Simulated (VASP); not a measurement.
A run of VASP 6.6.1 is set up as follows.

The input INCAR:

```
PREC = Accurate ; ENCUT = 600
EDIFF = 1E-7 ; ISMEAR = 0
SIGMA = 0.2 ; LREAL = False
LASPH = True ; NELM = 120
ALGO = Normal ; ISIF = 3
LWAVE = False ; LCHARG = False
GGA = PE ; IBRION = 2
NSW = 36 ; EDIFFG = -0.08
GGA_COMPAT = False ; NELMIN = 4
```

File KPOINTS:

```
Automatic mesh
0
Gamma
  4 4 4
```

File POSCAR:

```
Be7Te
1.0
    5.0624408600      0.0000000000      0.0000000000
   -2.5312204300      4.3842023900      0.0000000000
    0.0000000000      0.0000000000      4.6202301300
Be Te
7 1
Direct
    0.3237128400      0.0000000000      0.5000000000
    0.0000000000      0.3237128400      0.5000000000
    0.6762871600      0.6762871600      0.5000000000
    0.6762871600      0.0000000000      0.5000000000
    0.0000000000      0.6762871600      0.5000000000
    0.3237128400      0.3237128400      0.5000000000
    0.0000000000      0.0000000000      0.5000000000
    0.0000000000      0.0000000000      0.0000000000
```

Potentials or basis: VASP PAW PBE potentials, release 64 (Be, Te).

Launch:

```sh
$ cat potpaw_PBE.64/Be/POTCAR potpaw_PBE.64/Te/POTCAR > POTCAR
$ mpirun -np 1 vasp_std > vasp.out
```

(1) Predict the space group after relaxing (to 0.1 Å).

(2) Predict the relaxed cell.

(3) What does it give for the relaxed volume?

(4) Predict the band gap on the k mesh.

Results:

(1) P6/mmm (No. 191).

(2) a = 6.327 Å, b = 6.327 Å, c = 4.981 Å, α = 90.00°, β = 90.00°, γ = 120.00°.

(3) 21.59 Å³/atom.

(4) zero (bands 10 and 11 overlap by 1.39 eV).

Caveat: the volume moved by over 15 % at a fixed basis, so the end points are rough; spin-orbit coupling is left out, which moves the levels of the heavy elements.

The PBE cell relaxation behind this (8 atoms in its input) took 8.6 min on one MPI rank of Intel Xeon 8481C. The host was shared with other jobs, which can slow a run.
